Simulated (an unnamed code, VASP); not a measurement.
One calculation of MgZn3O4, two programs

The input INCAR:

```
SYSTEM = MgZn3O4
PREC = Accurate
ENCUT = 600
EDIFF = 1E-7
ISMEAR = 0
SIGMA = 0.02
LREAL = .FALSE.
LASPH = .TRUE.
NELM = 60
ALGO = Normal
ISIF = 3
LWAVE = .FALSE.
LCHARG = .FALSE.
GGA = PE
IBRION = 2
NSW = 100
EDIFFG = -0.01
```

KPOINTS

```
Automatic mesh
0
G
  6 6 6
  0 0 0
```

The input POSCAR:

```
MgZn3O4
1.0
    4.3133045233      0.0000000000      0.0000000000
    0.0000000000      4.3133045233      0.0000000000
    0.0000000000      0.0000000000      4.3133045233
Mg Zn O
1 3 4
Direct
    0.0000000000      0.0000000000      0.0000000000
    0.5000000000      0.0000000000      0.5000000000
    0.5000000000      0.5000000000      0.0000000000
    0.0000000000      0.5000000000      0.5000000000
    0.0000000000      0.5000000000      0.0000000000
    0.5000000000      0.5000000000      0.5000000000
    0.0000000000      0.0000000000      0.5000000000
    0.5000000000      0.0000000000      0.0000000000
```

Input for the unnamed code:

```yaml
crystal:
  lattice:
    - [4.3133045233, 0.0, 0.0]
    - [0.0, 4.3133045233, 0.0]
    - [0.0, 0.0, 4.3133045233]
  atoms:
    - { symbol: Mg, position: [0.0, 0.0, 0.0] }
    - { symbol: Zn, position: [0.5, 0.0, 0.5] }
    - { symbol: Zn, position: [0.5, 0.5, 0.0] }
    - { symbol: Zn, position: [0.0, 0.5, 0.5] }
    - { symbol: O, position: [0.0, 0.5, 0.0] }
    - { symbol: O, position: [0.5, 0.5, 0.5] }
    - { symbol: O, position: [0.0, 0.0, 0.5] }
    - { symbol: O, position: [0.5, 0.0, 0.0] }
basis:
  ecutwfc: 420
kpoints:
  mp_grid: { grid: [6, 6, 6] }
hamiltonian:
  xc: pbe
scf:
  occupations: { method: gaussian, width: 0.02 }
output:
  forces: true
  stress: true
  eigenvalues: true
relax:
  adjacent_minimum: "off"
  f_tol: 0.01
  max_steps: 80
  cell: { stress_tol: 0.05 }
```

Alike in both runs: task relaxation of cell and atoms; functional PBE; k mesh 6 × 6 × 6; occupations gaussian, width 0.02 eV; no spin polarisation.

|  | VASP | unnamed code |
| --- | --- | --- |
| version | VASP 6.6.1 | unnamed code |
| potentials or method | VASP PAW PBE potentials, release 64 (Mg, Zn, O), cutoff 600 eV | scalar-relativistic, plane waves, PAW |
| valence electrons in the cell | 62 | 70 |

```tsv
	VASP	unnamed code	unnamed code less VASP
gap on the k mesh at the Fermi level, each at its own relaxed structure (eV)	1.00	1.04	+0.041
relaxed volume (Å³/atom)	10.06	10.03	-0.029
relaxed cell length with the largest relative difference (Å)	4.317	4.313	-0.0041
```

VASP's potentials hold 62 valence electrons a cell and the unnamed code's 70, so a difference there can come from the potentials and not from the codes.

Cost of the runs:

|  | unnamed code | VASP |
| --- | --- | --- |
| wall time | 5 s | not given |
| run on | 1 thread | 1 core |
| processor | Intel Xeon 6975P-C (Granite Rapids) | Intel Xeon Platinum 8488C (Sapphire Rapids) |
| launch command | `dft run input.yaml --threads 1 --pin off --max-ram 2560MiB --backend cpu --events-out ev --progress --plain --runs-dir out` | `mpirun -np 1 vasp_std > vasp.out` |

Each run was timed once on a shared host, so it is rough. The unnamed code's time covers its whole relaxation, of 2 steps. The unnamed code was a development build.
